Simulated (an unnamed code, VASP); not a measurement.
NiO2: VASP beside the unnamed code

```
Ni O
1.0
     2.86242    0.00000    0.00000
    -1.43121    2.47893    0.00000
     0.00000    0.00000    4.70382
Ni O
1 2
Cartesian
  0.0000 0.0000 2.3519
  1.4312 0.8263 3.0573
  0.0000 1.6526 1.6466
```

Alike in both runs: task single point; functional PBEsol; k mesh 12 × 12 × 6; occupations gaussian, width 0.05 eV; no spin polarisation.

```csv
,VASP,unnamed code
version,VASP 6.6.1,unnamed code
potentials or method,"VASP PAW PBE potentials, release 64 (Ni_sv_GW, O)","scalar-relativistic, plane waves, PAW"
plane-wave cutoff (eV),700,520
valence electrons in the cell,30,30
```

```tsv
	VASP	unnamed code	unnamed code less VASP
gap on the k mesh at the Fermi level (eV)	0.70	0.70	+0.005
least direct gap on the mesh (eV)	1.12	1.12	+0.003
pressure (GPa)	22.1	22.2	+0.11
traceless stress, the component that is largest in VASP (GPa)	2.58	3.32	+0.741
rms of the force components (eV/Å)	1.793	1.782	-0.0117
```

VASP's potentials were made for PBE, not for PBEsol. Atom by atom the forces differ by 0.012 eV/Å (rms over components). The functional is the same, so the differences come from potentials, cutoffs and numerics.

Run times:

|  | VASP | unnamed code |
| --- | --- | --- |
| wall time | not given | 5 s |
| run on | 1 core | 1 thread |
| processor | Intel Xeon Platinum 8488C (Sapphire Rapids) | Intel Xeon Platinum 8375C (Ice Lake) |
| launch command | `mpirun -np 1 vasp_std > vasp.out` | `dft run input.yaml --threads 1 --pin off --max-ram 2048MiB --backend cpu --events-out ev --progress --plain --runs-dir out` |

Each run was timed once on a shared host, so it is rough. A run may also have computed things that aren't shown. The unnamed code was a development build. These times show the scale of the cost.
